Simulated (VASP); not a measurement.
Write the native input for VASP 6.6.1 that does the following.

| Item | Value |
| --- | --- |
| Task | single point |
| Functional | PBE |
| Potentials or basis | VASP PAW PBE potentials, release 64 (Sr_sv, Te) |
| Cutoff | 400 eV |
| k mesh | 6 × 6 × 1 |
| Occupations | gaussian, width 0.03 eV |
| Spin | no spin polarisation |
| Dipole correction | yes |
| Further INCAR settings | ALGO = Normal; EDIFF = 1e-06; NBANDS = 42; NELMDL = -8 |

The structure of SrTe lies in POSCAR:

```
SrTe
1.0
    4.7512551777      0.0000000000      0.0000000000
    0.0000000000      4.7512551777      0.0000000000
    0.0000000000      0.0000000000     32.2129480027
Sr Te
4 4
Direct
    0.0000000000      0.0000000000      0.3470821829
    0.5000000000      0.5000000000      0.4464433042
    1.0000000000      1.0000000000      0.5535560838
    0.5000000000      0.5000000000      0.6529171667
    0.5000000000      0.5000000000      0.3414775946
    0.0000000000      1.0000000000      0.4489175953
    0.5000000000      0.5000000000      0.5510827243
    1.0000000000      1.0000000000      0.6585224054
```

These files were run (other wordings do the same):

INCAR

```
ALGO = Normal ; DIPOL = 0.5 0.5 0.500
EDIFF = 1E-6 ; ENCUT = 400
GGA = PE ; GGA_COMPAT = F
IDIPOL = 3 ; ISIF = 2
ISMEAR = 0 ; LASPH = T
LCHARG = F ; LDIPOL = T
LREAL = F ; LWAVE = F
NBANDS = 42 ; NELM = 120
NELMDL = -8 ; PREC = Accurate
SIGMA = 0.03
```

KPOINTS

```
k-points
0
Gamma
  6 6 1
```

Potentials or basis: VASP PAW PBE potentials, release 64 (Sr_sv, Te).

Command:

```sh
$ cat potpaw_PBE.64/Sr_sv/POTCAR potpaw_PBE.64/Te/POTCAR > POTCAR
$ mpirun -np 1 vasp_std > vasp.out
```

It gave:

```json
{"Largest force": "0.007 eV/Å", "Band gap on the k mesh": "1.89 eV"}
```

Caveat: spin-orbit coupling is left out, which moves the levels of the heavy elements.

Wall time 14 min on 1 thread of Intel Xeon 8259CL (shared host), peak memory 0.58 GiB.
